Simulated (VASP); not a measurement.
# Sc (P6_3/mmc) in VASP: vibrations by perturbation theory with LDA

Aim: the vibrations by perturbation theory of Sc with LDA.

Everything below comes from runs of VASP 6.6.1. Logs are shortened: lines on timing, memory, paths and dates and some standing lists are left out, and cuts for length are marked.

### Step 1. The cell of the first run

It takes space group P6_3/mmc (No. 194, hexagonal). Conventional cell: a = 3.225 Å, b = 3.225 Å, c = 5.031 Å, α = 90.00°, β = 90.00°, γ = 120.00°. Within 4.1 Å of Sc (site symmetry -6m2) lie 12 Sc at 3.13 to 3.23 Å.

### Step 2. Vibrations by perturbation theory, LDA

The input, INCAR:

```
SYSTEM = Sc
ALGO = Normal
EDIFF = 1E-8
ENCUT = 520
IBRION = 8
ISIF = 2
ISMEAR = -1
LASPH = .True.
LCHARG = .True.
LREAL = .False.
LWAVE = .False.
NBANDS = 18
NELM = 60
NSW = 1
PREC = Accurate
SIGMA = 0.15
```

The input, KPOINTS:

```
k-points
0
Gamma
  12 12 8
  0 0 0
```

The input, POSCAR:

```
Sc
1.0
    3.2252108422      0.0000000028      0.0000000000
   -1.6126054235      2.7931145205      0.0000000000
    0.0000000000      0.0000000000      5.0312470971
Sc
2
Direct
    0.3333333333      0.6666666667      0.2500000000
    0.6666666667      0.3333333333      0.7500000000
```

Potentials or basis: VASP PAW LDA potentials, release 64 (Sc_sv).

Run with:

```
cat potpaw_LDA.64/Sc_sv/POTCAR > POTCAR
mpirun -np 1 vasp_std > vasp.out
```

OUTCAR:

```text
SYSTEM = Sc
   EDIFF = 1E-8
   ENCUT = 520
   IBRION = 8
   ISIF = 2
   ISMEAR = -1
   LASPH = .True.
   LREAL = .False.
   NELM = 60
   NSW = 1
   PREC = Accurate

 ion  position               nearest neighbor table
   1  0.333  0.667  0.250-   2 3.13   2 3.13   2 3.13   2 3.13   2 3.13   2 3.13
   2  0.667  0.333  0.750-   1 3.13   1 3.13   1 3.13   1 3.13   1 3.13   1 3.13

  LATTYP: Found a hexagonal cell.
 ALAT       =     3.2252108422
 C/A-ratio  =     1.5599746321

  Lattice vectors:

 A1 = (   3.2252108422,   0.0000000028,   0.0000000000)
 A2 = (  -1.6126054235,   2.7931145205,   0.0000000000)
 A3 = (   0.0000000000,   0.0000000000,   5.0312470971)

Analysis of symmetry for initial positions (statically):
=====================================================================
 Subroutine PRICEL returns:
 Original cell was already a primitive cell.

 Routine SETGRP: Setting up the symmetry group for a
 hexagonal supercell.

 Subroutine GETGRP returns: Found 24 space group operations
 (whereof 12 operations were pure point group operations)
 out of a pool of 24 trial point group operations.

The static configuration has the point symmetry D_3d.
 The point group associated with its full space group is D_6h.

Analysis of symmetry for dynamics (positions and initial velocities):
=====================================================================
 Subroutine PRICEL returns:
 Original cell was already a primitive cell.

 Routine SETGRP: Setting up the symmetry group for a
 hexagonal supercell.

 Subroutine GETGRP returns: Found 24 space group operations
 (whereof 12 operations were pure point group operations)
 out of a pool of 24 trial point group operations.

The dynamic configuration has the point symmetry D_3d.
 The point group associated with its full space group is D_6h.

 Subroutine INISYM returns: Found 24 space group operations
[... 667 lines left out ...]
  in kB        0.8767771      0.8767771      0.9696247      0.0000000     -0.0000000      0.0000000
  external PRESSURE =       0.9077263 kB  Pullay stress =       0.0000000 kB

 VOLUME and BASIS-vectors are now :
 -----------------------------------------------------------------------------
  energy-cutoff  :      520.00
  volume of cell :       45.32
      direct lattice vectors                 reciprocal lattice vectors
     3.225210842  0.000000003  0.000000000     0.310057248  0.179011636  0.000000000
    -1.612605424  2.793114521  0.000000000    -0.000000000  0.358023272  0.000000000
     0.000000000  0.000000000  5.031247097     0.000000000  0.000000000  0.198757879

 POSITION                                       TOTAL-FORCE (eV/Angst)
 -----------------------------------------------------------------------------------
     -0.00000      1.86208      1.25781         0.000000     -0.000000      0.000000
      1.61261      0.93104      3.77344        -0.000000      0.000000      0.000000
 -----------------------------------------------------------------------------------
    total drift:                                0.000000     -0.000000      0.000000

  FREE ENERGIE OF THE ION-ELECTRON SYSTEM (eV)
  ---------------------------------------------------
  free  energy   TOTEN  =       -13.5786658314 eV

  energy  without entropy=      -13.3347442917  energy(sigma->0) =      -13.45670506

[... ionic steps 2 to 3 ...]

--------------------------------------- Ionic step        4  -------------------------------------------

------------------------ aborting loop because EDIFF is reached ----------------------------------------

[... ionic steps 5 to 5 ...]

--------------------------------------- Ionic step        6  -------------------------------------------

 Free energy of the ion-electron system (eV)
  ---------------------------------------------------
  ---------------------------------------------------
  free energy    TOTEN  =        -0.79395999 eV

  energy without entropy =       -0.79395999

------------------------ aborting loop because EDIFF is reached ----------------------------------------

 INTERNAL STRAIN TENSOR  FOR ION    1  DIRECTION 3   (eV/Angst):
 -----------------------------------------------------------------------------
     0.00626  0.00000  0.00000
     0.00000  0.00626 -0.00000
    -0.00000 -0.00000 -0.02065

 INTERNAL STRAIN TENSOR FOR ION    2 for displacements in x,y,z  (eV/Angst):
          X           Y           Z          XY          YZ          ZX
  --------------------------------------------------------------------------------
  x    -0.00000     0.00000     0.00000     1.94710     0.00000     0.00000
  y     1.94710    -1.94710    -0.00000     0.00000     0.00000     0.00000
  z     0.00000    -0.00000     0.00000     0.00000     0.00000     0.00000

 SECOND DERIVATIVES (NOT SYMMETRIZED)
 ------------------------------------
               1X          1Y          1Z          2X          2Y          2Z
  1X    -1.500251   -0.000000    0.000000    1.500251    0.000000    0.000000
  1Y    -0.000000   -1.500251    0.000000    0.000000    1.500251    0.000000
  1Z     0.000000    0.000000   -4.282531    0.000000   -0.000000    4.282531
  2X     1.500251    0.000000    0.000000   -1.500251   -0.000000    0.000000
  2Y     0.000000    1.500251    0.000000   -0.000000   -1.500251    0.000000
  2Z     0.000000   -0.000000    4.282531    0.000000    0.000000   -4.282531

 Eigenvectors and eigenvalues of the dynamical matrix
 ----------------------------------------------------

   1 f  =    6.823735 THz    42.874793 2PiTHz  227.615308 cm-1    28.220689 meV
             X         Y         Z           dx          dy          dz
     -0.000000  1.862076  1.257812     0.000000   -0.000000    0.707107
      1.612605  0.931038  3.773435     0.000000   -0.000000   -0.707107
[... 21 lines left out ...]
   6 f/i=    0.000000 THz     0.000001 2PiTHz    0.000004 cm-1     0.000000 meV
             X         Y         Z           dx          dy          dz
     -0.000000  1.862076  1.257812    -0.031206    0.416348    0.570685
      1.612605  0.931038  3.773435    -0.031206    0.416348    0.570685

--------------------------------------------------------------------------------------------------------

 ELASTIC MODULI CONTR FROM IONIC RELAXATION (kBar)
 Direction    XX          YY          ZZ          XY          YZ          ZX
 --------------------------------------------------------------------------------
 XX         -89.3305     89.3305      0.0000     -0.0000     -0.0000     -0.0000
 YY          89.3305    -89.3305     -0.0000     -0.0000      0.0000      0.0000
 ZZ           0.0000     -0.0000     -0.0000     -0.0000     -0.0000     -0.0000
 XY          -0.0000     -0.0000     -0.0000    -89.3305     -0.0000     -0.0000
 YZ          -0.0000      0.0000     -0.0000     -0.0000     -0.0000     -0.0000
 ZX          -0.0000      0.0000     -0.0000     -0.0000     -0.0000     -0.0000
 --------------------------------------------------------------------------------
```

OSZICAR:

```text
N       E                     dE             d eps       ncg     rms          rms(c)
DAV:   1     0.357396877389E+03    0.35740E+03   -0.10898E+04  3420   0.136E+03
[... 64 lines left out ...]
RMM:  18    -0.793960019272E+00    0.78271E-08   -0.95779E-07 11103   0.505E-03    0.102E-06
RMM:  19    -0.793960019227E+00    0.45196E-10   -0.86263E-07 11469   0.505E-03    0.171E-06
RMM:  20    -0.793960018519E+00    0.70761E-09   -0.74709E-07 11360   0.505E-03    0.239E-06
RMM:  21    -0.793960011553E+00    0.69655E-08   -0.77977E-07 11676   0.505E-03    0.396E-06
RMM:  22    -0.793960000737E+00    0.10817E-07   -0.76486E-07 11696   0.504E-03    0.410E-06
RMM:  23    -0.793960001616E+00   -0.87925E-09   -0.79673E-07 11810   0.504E-03    0.405E-06
RMM:  24    -0.793959993012E+00    0.86045E-08   -0.71108E-07 11787   0.504E-03    0.417E-06
 Linear response finished
```

Wall time 20 min (1 thread of Intel Xeon Platinum 8259CL at 2.50GHz (Skylake/Cascade Lake), shared host); peak memory 0.61 GiB.

What came out:

| Property | Result |
| --- | --- |
| Highest phonon frequency at Γ | 228 cm⁻¹ |

Phonon frequencies in cm⁻¹ (negative: imaginary):
| q point | frequencies |
| --- | --- |
| (0.000, 0.000, 0.000) | 0 0 0 135 135 228 |
